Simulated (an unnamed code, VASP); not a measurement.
# One calculation of CrCuO2, two programs

The input INCAR:

```
PREC = Accurate ; ENCUT = 600
EDIFF = 1E-6 ; ISMEAR = -1
SIGMA = 0.05 ; LREAL = False
LASPH = True ; NELM = 200
ALGO = Normal ; ISIF = 2
LWAVE = False ; LCHARG = True
ISPIN = 2 ; MAGMOM = 0.6 3 0 0
LORBIT = 11 ; LMAXMIX = 4
GGA = PS ; LELF = True
LVHAR = True ; NBANDS = 30
GGA_COMPAT = False
```

KPOINTS

```
Automatic mesh
0
Gamma
  10 10 10
```

Contents of POSCAR:

```
CrCuO2
1.0
    1.4867000000      0.8583466452      5.7000000000
   -1.4867000000      0.8583466452      5.7000000000
    0.0000000000     -1.7166932904      5.7000000000
Cu Cr O
1 1 2
Direct
    0.0000000000      0.0000000000      0.0000000000
    0.5000000000      0.5000000000      0.5000000000
    0.8920800000      0.8920800000      0.8920800000
    0.1079200000      0.1079200000      0.1079200000
```

input.yaml

```yaml
crystal:
  lattice:
    - [1.4867, 0.8583466452, 5.7]
    - [-1.4867, 0.8583466452, 5.7]
    - [0.0, -1.7166932904, 5.7]
  atoms:
    - { symbol: Cu, position: [0.0, 0.0, 0.0], spin: 0.6 }
    - { symbol: Cr, position: [0.5, 0.5, 0.5], spin: 3.0 }
    - { symbol: O, position: [0.89208, 0.89208, 0.89208] }
    - { symbol: O, position: [0.10792, 0.10792, 0.10792] }
kpoints:
  mp_grid: { grid: [10, 10, 10] }
scf:
  occupations: { method: fermi_dirac, width: 0.05 }
hamiltonian:
  xc: pbesol
  pseudopotentials: { kind: all_electron, lapw: { basis_error: 0.001 } }
magnetization:
  spin_polarized: true
output:
  forces: true
  stress: true
  eigenvalues: true
```

Alike in both runs: task single point; functional PBEsol; k mesh 10 × 10 × 10; occupations fermi-dirac, width 0.05 eV; collinear spin.

|  | VASP | unnamed code |
| --- | --- | --- |
| version | VASP 6.6.1 | unnamed code |
| potentials or method | VASP PAW PBE potentials, release 64 (Cu, Cr_pv, O), cutoff 600 eV | all-electron LAPW, scalar-relativistic |

VASP gave:

| Item | Value |
| --- | --- |
| gap on the k mesh at the Fermi level (eV) | 0.97 |
| least direct gap on the mesh (eV) | 1.11 |
| pressure (GPa) | -3.2 |
| traceless stress, the component that is largest in VASP (GPa) | -1.43 |
| rms of the force components (eV/Å) | 0.036 |
| net moment per atom (μB) | 0.75 |
| size of the moment on the site where the two differ most (μB) | 2.82 |

Q: Estimate the unnamed code's values.

A: gap on the k mesh at the Fermi level (eV): 0.99; least direct gap on the mesh (eV): 1.13; pressure (GPa): -3.6; traceless stress, the component that is largest in VASP (GPa): -1.97; rms of the force components (eV/Å): 0.027; net moment per atom (μB): 0.75; size of the moment on the site where the two differ most (μB): 2.58.

VASP's potentials were made for PBE, not for PBEsol. Site moments also hang on the region over which each program counts them. Atom by atom the forces differ by 0.009 eV/Å (rms over components). The unnamed code ran all-electron here, and VASP with PAW potentials.

Cost of the runs:

|  | VASP | unnamed code |
| --- | --- | --- |
| wall time | not given | 110 s |
| run on | 1 core | 4 threads |
| processor | Intel Xeon Platinum 8259CL (Skylake/Cascade Lake) | Arm Neoverse N1 |
| launch command | `mpirun -np 1 vasp_std > vasp.out` | `dft run input.yaml --threads 4 --pin off --max-ram 12288MiB --backend cpu --events-out ev --progress --plain --runs-dir out` |

Each time is that of a single run on a host shared with other jobs, which can slow it. A time includes anything else that the run computed. The unnamed code was a development build. These times show the scale of the cost.
